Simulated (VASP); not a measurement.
# Na3ScF6 (Fm-3m) in VASP: relaxation of volume and atoms at fixed shape with LDA

Aim: the relaxation of volume and atoms at fixed shape of Na3ScF6 with LDA.

All numbers are computed with VASP 6.6.1; they aren't measurements. Logs are shortened: lines on timing, memory, paths and dates and some standing lists are left out, and cuts for length are marked.

### Step 1. The cell of the first run

Symmetry: Fm-3m, No. 225, cubic system. Conventional cell: a = 8.431 Å, b = 8.431 Å, c = 8.431 Å, α = 90.00°, β = 90.00°, γ = 90.00°. Na (site symmetry -43m) has 12 F at 2.98 Å and 4 Na at 3.65 Å and 4 Sc at 3.65 Å within 3.9 Å. Na (site symmetry m-3m) has 6 F at 2.20 Å within 2.9 Å. Sc (site symmetry m-3m) has 6 F at 2.01 Å within 2.7 Å. Within 2.7 Å of F (site symmetry 4mm) lie 1 Sc at 2.01 Å and 1 Na at 2.20 Å.

### Step 2. Relaxation of volume and atoms at fixed shape, LDA

File INCAR:

```
PREC = Accurate
ENCUT = 600
EDIFF = 1E-7
ISMEAR = 0
SIGMA = 0.01
LREAL = False
LASPH = True
NELM = 120
ALGO = Normal
ISIF = 8
LWAVE = False
LCHARG = False
GGA = CA
IBRION = 2
NSW = 80
EDIFFG = -0.02
GGA_COMPAT = False
NELMIN = 4
```

File KPOINTS:

```
Automatic mesh
0
Gamma
  4 4 4
```

File POSCAR:

```
Na3ScF6
1.0
    0.0000000000      4.2153150000      4.2153150000
    4.2153150000      0.0000000000      4.2153150000
    4.2153150000      4.2153150000      0.0000000000
Na Sc F
3 1 6
Direct
    0.7500000000      0.7500000000      0.7500000000
    0.2500000000      0.2500000000      0.2500000000
    0.5000000000      0.5000000000      0.5000000000
    0.0000000000      0.0000000000      0.0000000000
    0.7609960000      0.2390040000      0.2390040000
    0.2390040000      0.2390040000      0.7609960000
    0.2390040000      0.7609960000      0.7609960000
    0.2390040000      0.7609960000      0.2390040000
    0.7609960000      0.2390040000      0.7609960000
    0.7609960000      0.7609960000      0.2390040000
```

Potentials or basis: VASP PAW LDA potentials, release 64 (Na_pv, Sc_sv, F).

Command:

```bash
$ cat potpaw_LDA.64/Na_pv/POTCAR potpaw_LDA.64/Sc_sv/POTCAR potpaw_LDA.64/F/POTCAR > POTCAR
$ mpirun -np 1 vasp_std > vasp.out
```

OUTCAR:

```text
PREC = Accurate
   ENCUT = 600
   EDIFF = 1E-7
   ISMEAR = 0
   LREAL = False
   LASPH = True
   NELM = 120
   ISIF = 8
   GGA = CA
   IBRION = 2
   NSW = 80
   EDIFFG = -0.02
   NELMIN = 4

 ion  position               nearest neighbor table
   1  0.750  0.750  0.750-
   2  0.250  0.250  0.250-
   3  0.500  0.500  0.500-   5 2.20   6 2.20   7 2.20   8 2.20   9 2.20  10 2.20
   4  0.000  0.000  0.000-   5 2.01   6 2.01   7 2.01   8 2.01   9 2.01  10 2.01
   5  0.761  0.239  0.239-   4 2.01   3 2.20
   6  0.239  0.239  0.761-   4 2.01   3 2.20
   7  0.239  0.761  0.761-   4 2.01   3 2.20
   8  0.239  0.761  0.239-   4 2.01   3 2.20
   9  0.761  0.239  0.761-   4 2.01   3 2.20
  10  0.761  0.761  0.239-   4 2.01   3 2.20

  LATTYP: Found a face centered cubic cell.
 ALAT       =     8.4306300000

  Lattice vectors:

 A1 = (   0.0000000000,   4.2153150000,   4.2153150000)
 A2 = (   4.2153150000,   0.0000000000,   4.2153150000)
 A3 = (   4.2153150000,   4.2153150000,   0.0000000000)

Analysis of symmetry for initial positions (statically):
=====================================================================
 Subroutine PRICEL returns:
 Original cell was already a primitive cell.

 Routine SETGRP: Setting up the symmetry group for a
 face centered cubic supercell.

 Subroutine GETGRP returns: Found 48 space group operations
 (whereof 48 operations were pure point group operations)
 out of a pool of 48 trial point group operations.

The static configuration has the point symmetry O_h .

Analysis of symmetry for dynamics (positions and initial velocities):
=====================================================================
 Subroutine PRICEL returns:
 Original cell was already a primitive cell.

 Routine SETGRP: Setting up the symmetry group for a
 face centered cubic supercell.

 Subroutine GETGRP returns: Found 48 space group operations
 (whereof 48 operations were pure point group operations)
 out of a pool of 48 trial point group operations.

The dynamic configuration has the point symmetry O_h .

 Subroutine INISYM returns: Found 48 space group operations
 (whereof 48 operations are pure point group operations),
[... 77 lines left out ...]
   k-points           NKPTS =      8   k-points in BZ     NKDIM =      8   number of bands    NBANDS=     44
   number of dos      NEDOS =    301   number of ions     NIONS =     10
   total plane-waves  NPLWV = 110592
   dimension x,y,z NGX =    48 NGY =   48 NGZ =   48
   dimension x,y,z NGXF=    96 NGYF=   96 NGZF=   96
   ions per type =               3   1   6
   NGX,Y,Z   is equivalent  to a cutoff of  13.39, 13.39, 13.39 a.u.
   NGXF,Y,Z  is equivalent  to a cutoff of  26.77, 26.77, 26.77 a.u.
 SYSTEM =  unknown system
   PREC   = accura    normal or accurate (medium, high low for compatibility)
   ISTART =      0    job   : 0-new  1-cont  2-samecut
   ICHARG =      2    charge: 1-file 2-atom 10-const
   ISPIN  =      1    spin polarized calculation?
   LNONCOLLINEAR =      F non collinear calculations
   LSORBIT =      F    spin-orbit coupling
   LASPH  =      T    aspherical Exc in radial PAW
   ENCUT  =  600.0 eV  44.10 Ry    6.64 a.u.  11.91 11.91 11.91*2*pi/ulx,y,z
   NELM   =    120;   NELMIN=  4; NELMDL= -5     # of ELM steps
   EDIFF  = 0.1E-06   stopping-criterion for ELM
   LREAL  =      F    real-space projection
   EDIFFG = -.2E-01   stopping-criterion for IOM
   NSW    =     80    number of steps for IOM
   IBRION =      2    ionic relax: 0-MD 1-quasi-New 2-CG
   NFREE  =      1    steps in history (QN), initial steepest desc. (CG)
   ISIF   =      8    stress and relaxation
   ISYM   =      2    0-nonsym 1-usesym 2-fastsym
   POTIM  = 0.5000    time-step for ionic-motion
   TEBEG  =    0.0;   TEEND  =   0.0 temperature during run
   PSTRESS=    0.0 pullay stress
   NELECT =      74.0000    total number of electrons
   NUPDOWN=      -1.0000    fix difference up-down
   EMIN   =  10.00;   EMAX   =-10.00  energy-range for DOS
   EFERMI =   0.00;   METHOD = LEGACY
   ISMEAR =     0;   SIGMA  =   0.01  broadening in eV -4-tet -1-fermi 0-gaus
   EFERMI_NEDOS =   21; number of points for ismear=-14 and -15
   IALGO  =     38    algorithm
   IMIX   =      4    mixing-type and parameters
     AMIX     =   0.40;   BMIX     =  1.00
     AMIX_MAG =   1.60;   BMIX_MAG =  1.00
  volume/ion in A,a.u.               =      14.98       101.09
  Fermi-wavevector in a.u.,A,eV,Ry     =   1.294132  2.445556 22.786747  1.674779
  Thomas-Fermi vector in A             =   2.425734
   LORBIT       =      0    0 simple, 1 ext, 2 COOP (PROOUT), +10 PAW based schemes
   GGA     = CA    functional components
   LHFCALC =     F    Hartree Fock is set to
   AEXX    =    0.0000 exact exchange contribution
   IVDW    =     0    specifies the selected vdW correction
   LEPSILON=     F    determine dielectric tensor
   LRPA    =     F    only Hartree local field effects (RPA)
 conjugate gradient relaxation of ions
 non-spin polarized calculation
 Gauss-broadening in eV      SIGMA  =   0.01
  energy-cutoff  :      600.00
  volume of cell :      149.80
 maximum number of plane-waves:      5044
   NGX = 23   NGY = 23   NGZ = 23

--------------------------------------- Ionic step        1  -------------------------------------------

 number of electron      74.0000056 magnetization

 Free energy of the ion-electron system (eV)
  ---------------------------------------------------
  ext. energy  EPLUGINS =         0.00000000
  ---------------------------------------------------
  free energy    TOTEN  =       -56.53587518 eV

  energy without entropy =      -56.53587518  energy(sigma->0) =      -56.53587518

------------------------ aborting loop because EDIFF is reached ----------------------------------------

  FORCE on cell =-STRESS in cart. coord.  units (eV):
  Direction    XX          YY          ZZ          XY          YZ          ZX
  --------------------------------------------------------------------------------------
  -------------------------------------------------------------------------------------
  Total       -4.9936085     -4.9936085     -4.9936085     -0.0000000     -0.0000000     -0.0000000
  in kB      -53.4078357    -53.4078357    -53.4078357     -0.0000000     -0.0000000     -0.0000000
  external PRESSURE =     -53.4078357 kB  Pullay stress =       0.0000000 kB
[... 163 lines left out ...]
--------------------------------------- Ionic step        5  -------------------------------------------

 number of electron      74.0000015 magnetization

 Free energy of the ion-electron system (eV)
  ---------------------------------------------------
  ext. energy  EPLUGINS =         0.00000000
  ---------------------------------------------------
  free energy    TOTEN  =       -56.79726570 eV

  energy without entropy =      -56.79726570  energy(sigma->0) =      -56.79726570

 E-fermi :  -2.3879     XC(G=0):  -9.7165

 val. band max:       -2.4472437843   @ k =   0.0000   0.0000   0.0000
 cond. band min:       3.2034430139   @ k =   0.0000   0.0000   0.0000
 fundamental gap:      5.6506867981
 Fermi energy:        -2.3879499538

 k-point     1 :       0.0000    0.0000    0.0000
  band No.  band energies     occupation
      1     -47.0352      2.00000
      2     -26.5186      2.00000
      3     -26.5186      2.00000
      4     -26.5186      2.00000
      5     -22.7156      2.00000
      6     -22.7156      2.00000
[... 402 lines left out ...]
  FREE ENERGIE OF THE ION-ELECTRON SYSTEM (eV)
  ---------------------------------------------------
  free  energy   TOTEN  =       -56.7972656997 eV

  energy  without entropy=      -56.7972656997  energy(sigma->0) =      -56.79726570

 reached required accuracy - stopping structural energy minimisation
```

OSZICAR:

```text
N       E                     dE             d eps       ncg     rms          rms(c)
DAV:   1     0.127022346563E+04    0.12702E+04   -0.39046E+04   704   0.209E+03
DAV:   2     0.143470120713E+03   -0.11268E+04   -0.11047E+04   824   0.634E+02
DAV:   3    -0.526987229932E+02   -0.19617E+03   -0.18934E+03  1024   0.258E+02
DAV:   4    -0.637480120513E+02   -0.11049E+02   -0.11025E+02  1064   0.708E+01
[... 52 lines left out ...]
DAV:   5    -0.567972922992E+02    0.64737E-03   -0.10313E-03   876   0.219E-01    0.564E-02
DAV:   6    -0.567972681317E+02    0.24167E-04   -0.15104E-04  1072   0.983E-02    0.278E-02
DAV:   7    -0.567972666407E+02    0.14909E-05   -0.79124E-06   980   0.310E-02    0.766E-03
DAV:   8    -0.567972657311E+02    0.90960E-06   -0.57592E-06  1012   0.188E-02    0.279E-03
DAV:   9    -0.567972656997E+02    0.31404E-07   -0.36715E-07   752   0.490E-03
   5 F= -.56797266E+02 E0= -.56797266E+02  d E =-.780017E-01
```

CONTCAR:

```text
Na3ScF6
   1.00000000000000
     0.0000000000000000    4.0623111461143502    4.0623111461143502
     4.0623111461143502    0.0000000000000000    4.0623111461143502
     4.0623111461143502    4.0623111461143502    0.0000000000000000
  Na              Sc              F
     3     1     6
Direct
     0.7500000000000000    0.7500000000000000    0.7500000000000000
     0.2500000000000000    0.2500000000000000    0.2500000000000000
     0.5000000000000000    0.5000000000000000    0.5000000000000000
     0.0000000000000000    1.0000000000000000    0.0000000000000000
     0.7577501311844904    0.2422498688155097    0.2422498688155097
     0.2422498688155097    0.2422498688155097    0.7577501311844904
     0.2422498688155097    0.7577501311844904    0.7577501311844904
     0.2422498688155097    0.7577501311844904    0.2422498688155097
     0.7577501311844904    0.2422498688155097    0.7577501311844904
     0.7577501311844904    0.7577501311844904    0.2422498688155097

  0.00000000E+00  0.00000000E+00  0.00000000E+00
  0.00000000E+00  0.00000000E+00  0.00000000E+00
  0.00000000E+00  0.00000000E+00  0.00000000E+00
  0.00000000E+00  0.00000000E+00  0.00000000E+00
  0.00000000E+00  0.00000000E+00  0.00000000E+00
  0.00000000E+00  0.00000000E+00  0.00000000E+00
  0.00000000E+00  0.00000000E+00  0.00000000E+00
  0.00000000E+00  0.00000000E+00  0.00000000E+00
  0.00000000E+00  0.00000000E+00  0.00000000E+00
  0.00000000E+00  0.00000000E+00  0.00000000E+00
```

It took 6.3 min on 1 thread of Intel Xeon 8481C, shared host; peak memory 0.3 GiB.

What came out:

| Property | Result |
| --- | --- |
| Free energy | -56.7973 eV |
| Relaxed volume | 13.41 Å³/atom |
| Relaxed cell | a = 5.745 Å, b = 5.745 Å, c = 5.745 Å, α = 60.00°, β = 60.00°, γ = 60.00° |
| Space group after relaxing (to 0.1 Å) | Fm-3m (No. 225) |
| Energy gained by relaxing | 26.1 meV/atom |
| Ionic steps | 5 |
| Pressure after relaxing | 0.2 GPa |
| Largest force after relaxing | 0.010 eV/Å |
| Band gap on the k mesh | 5.65 eV |

Forces on the atoms (eV/Å):
```
Na   0.000  0.000  0.000
Na   0.000  0.000  0.000
Na   0.000  0.000  0.000
Sc   0.000  0.000  0.000
F    0.010  0.000  0.000
F    0.000  0.000  0.010
F   -0.010  0.000  0.000
F    0.000  0.010  0.000
F    0.000 -0.010  0.000
F    0.000  0.000 -0.010
```

Step by step:
```tsv
step	energy change (eV)	largest force (eV/Å)	pressure (GPa)	volume (Å³)
1	0.0000	0.2819	-5.34	149.80
2	-0.1815	0.6418	-0.14	139.24
3	-0.1834	0.5473	-0.70	140.15
4	-0.2484	0.2435	-0.26	136.57
5	-0.2614	0.0099	0.18	134.08
```

Final structure:
```xyz
10
Lattice="0.0000 4.0623 4.0623 4.0623 0.0000 4.0623 4.0623 4.0623 0.0000" Properties=species:S:1:pos:R:3 pbc="T T T"
Na    6.0935    6.0935    6.0935
Na    2.0312    2.0312    2.0312
Na    4.0623    4.0623    4.0623
Sc    4.0623    0.0000    4.0623
F     1.9682    4.0623    4.0623
F     4.0623    4.0623    1.9682
F     6.1564    4.0623    4.0623
F     4.0623    1.9682    4.0623
F     4.0623    6.1564    4.0623
F     4.0623    4.0623    6.1564
```
